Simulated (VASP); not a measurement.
# TlBi3 (Pm-3m) in VASP: single point with LDA

Aim: the single point of TlBi3 with LDA.

Everything below comes from runs of VASP 6.6.1. Logs are shortened: lines on timing, memory, paths and dates and some standing lists are left out, and cuts for length are marked.

## 1. The cell of the first run

It takes space group Pm-3m (No. 221, cubic). The conventional cell has a = 5.035 Å, b = 5.035 Å, c = 5.035 Å, α = 90.00°, β = 90.00°, γ = 90.00°. Tl (site symmetry m-3m) has 12 Bi at 3.56 Å within 4.7 Å. Within 4.7 Å of Bi (site symmetry 4/mmm) lie 4 Tl at 3.56 Å and 8 Bi at 3.56 Å.

## 2. Single point, LDA

INCAR

```
SYSTEM = TlBi3
PREC = Accurate ; ENCUT = 500
EDIFF = 1E-6 ; ISMEAR = 1
SIGMA = 0.1 ; LREAL = .False.
LASPH = .True. ; NELM = 120
ALGO = Normal ; ISIF = 2
LWAVE = .False. ; LCHARG = .False.
NBANDS = 37 ; GGA_COMPAT = .False.
```

KPOINTS

```
regular mesh
0
Gamma
  4 4 4
  0 0 0
```

POSCAR

```
TlBi3
1.0
    5.0351400000      0.0000000000      0.0000000000
    0.0000000000      5.0351400000      0.0000000000
    0.0000000000      0.0000000000      5.0351400000
Tl Bi
1 3
Direct
    0.0000000000      0.0000000000      0.0000000000
    0.0000000000      0.5000000000      0.5000000000
    0.5000000000      0.0000000000      0.5000000000
    0.5000000000      0.5000000000      0.0000000000
```

Potentials or basis: VASP PAW LDA potentials, release 64 (Tl_d, Bi_d).

The run is started by

```
$ cat potpaw_LDA.64/Tl_d/POTCAR potpaw_LDA.64/Bi_d/POTCAR > POTCAR
$ mpirun -np 1 vasp_std > vasp.out
```

OUTCAR:

```text
SYSTEM = TlBi3
   PREC = Accurate
   ENCUT = 500
   EDIFF = 1E-6
   ISMEAR = 1
   LREAL = .False.
   LASPH = .True.
   NELM = 120
   ISIF = 2

 ion  position               nearest neighbor table
   1  0.000  0.000  0.000-   2 3.56   3 3.56   4 3.56   2 3.56   3 3.56   2 3.56   4 3.56   2 3.56
                             3 3.56   4 3.56   3 3.56   4 3.56
   2  0.000  0.500  0.500-   1 3.56   3 3.56   4 3.56   1 3.56   4 3.56   1 3.56   3 3.56   1 3.56
                             3 3.56   4 3.56   4 3.56   3 3.56
   3  0.500  0.000  0.500-   1 3.56   2 3.56   4 3.56   1 3.56   4 3.56   2 3.56   4 3.56   4 3.56
                             1 3.56   2 3.56   1 3.56   2 3.56
   4  0.500  0.500  0.000-   1 3.56   2 3.56   3 3.56   2 3.56   3 3.56   1 3.56   3 3.56   3 3.56
                             1 3.56   2 3.56   2 3.56   1 3.56

  LATTYP: Found a simple cubic cell.
 ALAT       =     5.0351400000

  Lattice vectors:

 A1 = (   5.0351400000,   0.0000000000,   0.0000000000)
 A2 = (   0.0000000000,   5.0351400000,   0.0000000000)
 A3 = (   0.0000000000,   0.0000000000,   5.0351400000)

Analysis of symmetry for initial positions (statically):
=====================================================================
 Subroutine PRICEL returns:
 Original cell was already a primitive cell.

 Routine SETGRP: Setting up the symmetry group for a
 simple cubic supercell.

 Subroutine GETGRP returns: Found 48 space group operations
 (whereof 48 operations were pure point group operations)
 out of a pool of 48 trial point group operations.

The static configuration has the point symmetry O_h .

Analysis of symmetry for dynamics (positions and initial velocities):
=====================================================================
 Subroutine PRICEL returns:
 Original cell was already a primitive cell.

 Routine SETGRP: Setting up the symmetry group for a
 simple cubic supercell.

 Subroutine GETGRP returns: Found 48 space group operations
 (whereof 48 operations were pure point group operations)
 out of a pool of 48 trial point group operations.

The dynamic configuration has the point symmetry O_h .

 Subroutine INISYM returns: Found 48 space group operations
 (whereof 48 operations are pure point group operations),
 and found     1 'primitive' translations

----------------------------------------------------------------------------------------

                                     Primitive cell

  volume of cell :     127.6541

  direct lattice vectors                    reciprocal lattice vectors
     5.035140000  0.000000000  0.000000000     0.198604210  0.000000000  0.000000000
     0.000000000  5.035140000  0.000000000     0.000000000  0.198604210  0.000000000
     0.000000000  0.000000000  5.035140000     0.000000000  0.000000000  0.198604210

  length of vectors
     5.035140000  5.035140000  5.035140000     0.198604210  0.198604210  0.198604210

  position of ions in fractional coordinates (direct lattice)
     0.000000000  0.000000000  0.000000000
     0.000000000  0.500000000  0.500000000
     0.500000000  0.000000000  0.500000000
     0.500000000  0.500000000  0.000000000

  ion indices of the primitive-cell ions
   primitive index   ion index
                 1           1
                 2           2
                 3           3
                 4           4

----------------------------------------------------------------------------------------

 KPOINTS: regular mesh

Automatic generation of k-mesh.
 Grid dimensions read from file:
 generate k-points for:    4    4    4

 Generating k-lattice:

  Cartesian coordinates                     Fractional coordinates (reciprocal lattice)
     0.049651052  0.000000000  0.000000000     0.250000000  0.000000000  0.000000000
     0.000000000  0.049651052  0.000000000     0.000000000  0.250000000  0.000000000
     0.000000000  0.000000000  0.049651052     0.000000000  0.000000000  0.250000000

  Length of vectors
     0.049651052  0.049651052  0.049651052

  Shift w.r.t. Gamma in fractional coordinates (k-lattice)
     0.000000000  0.000000000  0.000000000

 Subroutine IBZKPT returns following result:
 ===========================================

 Found     10 irreducible k-points:

 Following reciprocal coordinates:
            Coordinates               Weight
  0.000000  0.000000  0.000000      1.000000
  0.250000  0.000000  0.000000      6.000000
  0.500000  0.000000  0.000000      3.000000
  0.250000  0.250000  0.000000     12.000000
  0.500000  0.250000  0.000000     12.000000
  0.500000  0.500000  0.000000      3.000000
  0.250000  0.250000  0.250000      8.000000
  0.500000  0.250000  0.250000     12.000000
  0.500000  0.500000  0.250000      6.000000
  0.500000  0.500000  0.500000      1.000000
   k-points           NKPTS =     10   k-points in BZ     NKDIM =     10   number of bands    NBANDS=     37
   number of dos      NEDOS =    301   number of ions     NIONS =      4
   total plane-waves  NPLWV =  64000
   dimension x,y,z NGX =    40 NGY =   40 NGZ =   40
   dimension x,y,z NGXF=    80 NGYF=   80 NGZF=   80
   ions per type =               1   3
   NGX,Y,Z   is equivalent  to a cutoff of  13.21, 13.21, 13.21 a.u.
   NGXF,Y,Z  is equivalent  to a cutoff of  26.41, 26.41, 26.41 a.u.
 SYSTEM =  TlBi3
   PREC   = accura    normal or accurate (medium, high low for compatibility)
   ISTART =      0    job   : 0-new  1-cont  2-samecut
   ICHARG =      2    charge: 1-file 2-atom 10-const
   ISPIN  =      1    spin polarized calculation?
   LNONCOLLINEAR =      F non collinear calculations
   LSORBIT =      F    spin-orbit coupling
   LASPH  =      T    aspherical Exc in radial PAW
   ENCUT  =  500.0 eV  36.75 Ry    6.06 a.u.   9.18  9.18  9.18*2*pi/ulx,y,z
   NELM   =    120;   NELMIN=  2; NELMDL= -5     # of ELM steps
   EDIFF  = 0.1E-05   stopping-criterion for ELM
   LREAL  =      F    real-space projection
   EDIFFG = 0.1E-04   stopping-criterion for IOM
   NSW    =      0    number of steps for IOM
   IBRION =     -1    ionic relax: 0-MD 1-quasi-New 2-CG
   NFREE  =      0    steps in history (QN), initial steepest desc. (CG)
   ISIF   =      2    stress and relaxation
   ISYM   =      2    0-nonsym 1-usesym 2-fastsym
   POTIM  = 0.5000    time-step for ionic-motion
   TEBEG  =    0.0;   TEEND  =   0.0 temperature during run
   PSTRESS=    0.0 pullay stress
   NELECT =      58.0000    total number of electrons
   NUPDOWN=      -1.0000    fix difference up-down
   EMIN   =  10.00;   EMAX   =-10.00  energy-range for DOS
   EFERMI =   0.00;   METHOD = LEGACY
   ISMEAR =     1;   SIGMA  =   0.10  broadening in eV -4-tet -1-fermi 0-gaus
   EFERMI_NEDOS =   21; number of points for ismear=-14 and -15
   IALGO  =     38    algorithm
   IMIX   =      4    mixing-type and parameters
     AMIX     =   0.40;   BMIX     =  1.00
     AMIX_MAG =   1.60;   BMIX_MAG =  1.00
  volume/ion in A,a.u.               =      31.91       215.36
  Fermi-wavevector in a.u.,A,eV,Ry     =   1.258556  2.378326 21.551134  1.583964
  Thomas-Fermi vector in A             =   2.392160
   LORBIT       =      0    0 simple, 1 ext, 2 COOP (PROOUT), +10 PAW based schemes
   GGA     = CA    functional components
   LHFCALC =     F    Hartree Fock is set to
   AEXX    =    0.0000 exact exchange contribution
   IVDW    =     0    specifies the selected vdW correction
   LEPSILON=     F    determine dielectric tensor
   LRPA    =     F    only Hartree local field effects (RPA)
 non-spin polarized calculation
 Methfessel and Paxton  Order N= 1 SIGMA  =   0.10
  energy-cutoff  :      500.00
  volume of cell :      127.65
 maximum number of plane-waves:      3250
 NGX is ok and might be reduce to    40

 number of electron      58.0000036 magnetization

 Free energy of the ion-electron system (eV)
  ---------------------------------------------------
  ext. energy  EPLUGINS =         0.00000000
  ---------------------------------------------------
  free energy    TOTEN  =       -16.12574199 eV

  energy without entropy =      -16.11760132  energy(sigma->0) =      -16.12302844

 E-fermi :   6.6800     XC(G=0): -10.3017

 val. band max:        6.6691501497   @ k =   0.5000   0.2500   0.2500
 cond. band min:       6.6802982108   @ k =   0.2500   0.2500   0.0000
 fundamental gap:      0.0111480611
 Fermi energy:         6.6799861576

 k-point     1 :       0.0000    0.0000    0.0000
  band No.  band energies     occupation
      1     -16.0912      2.00000
      2     -16.0912      2.00000
      3     -16.0912      2.00000
      4     -16.0742      2.00000
      5     -16.0172      2.00000
      6     -16.0172      2.00000
[... 29 lines left out ...]
     36      11.7313      0.00000
     37      12.8432      0.00000

 k-point     2 :       0.2500    0.0000    0.0000
  band No.  band energies     occupation
      1     -16.0883      2.00000
      2     -16.0647      2.00000
      3     -16.0647      2.00000
      4     -16.0594      2.00000
      5     -16.0158      2.00000
      6     -16.0035      2.00000
[... 29 lines left out ...]
     36      11.9178      0.00000
     37      12.2575      0.00000

 k-point     3 :       0.5000    0.0000    0.0000
  band No.  band energies     occupation
      1     -16.0853      2.00000
      2     -16.0367      2.00000
      3     -16.0138      2.00000
      4     -16.0079      2.00000
      5     -16.0079      2.00000
      6     -15.9974      2.00000
[... 29 lines left out ...]
     36      10.7244      0.00000
     37      13.4779      0.00000
[... 201 lines left out ...]
 k-point     9 :       0.5000    0.5000    0.2500
  band No.  band energies     occupation
      1     -16.0422      2.00000
      2     -16.0422      2.00000
      3     -16.0351      2.00000
      4     -16.0260      2.00000
      5     -16.0260      2.00000
      6     -16.0213      2.00000
[... 29 lines left out ...]
     36      12.1108      0.00000
     37      14.6662      0.00000

 k-point    10 :       0.5000    0.5000    0.5000
  band No.  band energies     occupation
      1     -16.0456      2.00000
      2     -16.0456      2.00000
      3     -16.0456      2.00000
      4     -16.0376      2.00000
      5     -16.0376      2.00000
      6     -16.0376      2.00000
[... 29 lines left out ...]
     36      12.6808      0.00000
     37      14.6857      0.00000

------------------------ aborting loop because EDIFF is reached ----------------------------------------

  FORCE on cell =-STRESS in cart. coord.  units (eV):
  Direction    XX          YY          ZZ          XY          YZ          ZX
  --------------------------------------------------------------------------------------
  -------------------------------------------------------------------------------------
  Total       -3.1022030     -3.1022030     -3.1022030     -0.0000000      0.0000000      0.0000000
  in kB      -38.9355354    -38.9355354    -38.9355354     -0.0000000      0.0000000      0.0000000
  external PRESSURE =     -38.9355354 kB  Pullay stress =       0.0000000 kB

 VOLUME and BASIS-vectors are now :
 -----------------------------------------------------------------------------
  energy-cutoff  :      500.00
  volume of cell :      127.65
      direct lattice vectors                 reciprocal lattice vectors
     5.035140000  0.000000000  0.000000000     0.198604210  0.000000000  0.000000000
     0.000000000  5.035140000  0.000000000     0.000000000  0.198604210  0.000000000
     0.000000000  0.000000000  5.035140000     0.000000000  0.000000000  0.198604210

 POSITION                                       TOTAL-FORCE (eV/Angst)
 -----------------------------------------------------------------------------------
      0.00000      0.00000      0.00000         0.000000      0.000000      0.000000
      0.00000      2.51757      2.51757         0.000000      0.000000      0.000000
      2.51757      0.00000      2.51757         0.000000      0.000000      0.000000
      2.51757      2.51757      0.00000         0.000000      0.000000      0.000000
 -----------------------------------------------------------------------------------
    total drift:                               -0.000000     -0.000000     -0.000000

  FREE ENERGIE OF THE ION-ELECTRON SYSTEM (eV)
  ---------------------------------------------------
  free  energy   TOTEN  =       -16.1257419941 eV

  energy  without entropy=      -16.1176013241  energy(sigma->0) =      -16.12302844
```

It took 66 s on 1 thread of Intel Xeon (Emerald Rapids), shared host; peak memory 0.21 GiB.

Results:

* Free energy: -16.1257 eV
* Pressure: -3.9 GPa
* Band gap on the k mesh: zero (bands 29 and 30 overlap by 3.99 eV)

Caveat: the cell stands under tension; spin-orbit coupling is left out, which moves the levels of the heavy elements.
